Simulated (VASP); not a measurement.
Here is a VASP 6.6.1 calculation.

INCAR

```
SYSTEM = SiC
PREC = Accurate
ENCUT = 520
EDIFF = 1E-7
ISMEAR = 0
SIGMA = 0.02
LREAL = .FALSE.
LASPH = .TRUE.
NELM = 80
ALGO = Normal
ISIF = 2
LWAVE = .FALSE.
LCHARG = .FALSE.
LDIPOL = .TRUE.
IDIPOL = 3
DIPOL = 0.5 0.5 0.378
GGA = PE
NBANDS = 11
```

KPOINTS

```
Automatic mesh
0
G
  12 12 1
  0 0 0
```

POSCAR

```
SiC
1.0
    3.0965990390     -0.0000002936      0.0000000000
   -1.5482992652      2.6817335799      0.0000000000
    0.0000000000      0.0000000000     23.8000000000
Si C
1 1
Direct
    0.3333333333      0.6666666667      0.3781512605
    0.6666666667      0.3333333333      0.3781512605
```

Potentials or basis: VASP PAW PBE potentials, release 64 (Si, C).

Command:

```bash
$ cat potpaw_PBE.64/Si/POTCAR potpaw_PBE.64/C/POTCAR > POTCAR
$ mpirun -np 1 vasp_std > vasp.out
```

Task: What does it give for the band gap on the k mesh?

Result: 2.54 eV, indirect (least direct gap 2.55 eV).

Cost: the PBE single point behind this (2 atoms in its input) took 54 s on one MPI rank of Intel Xeon Platinum 8488C (Sapphire Rapids). The host was shared, so the time is rough.
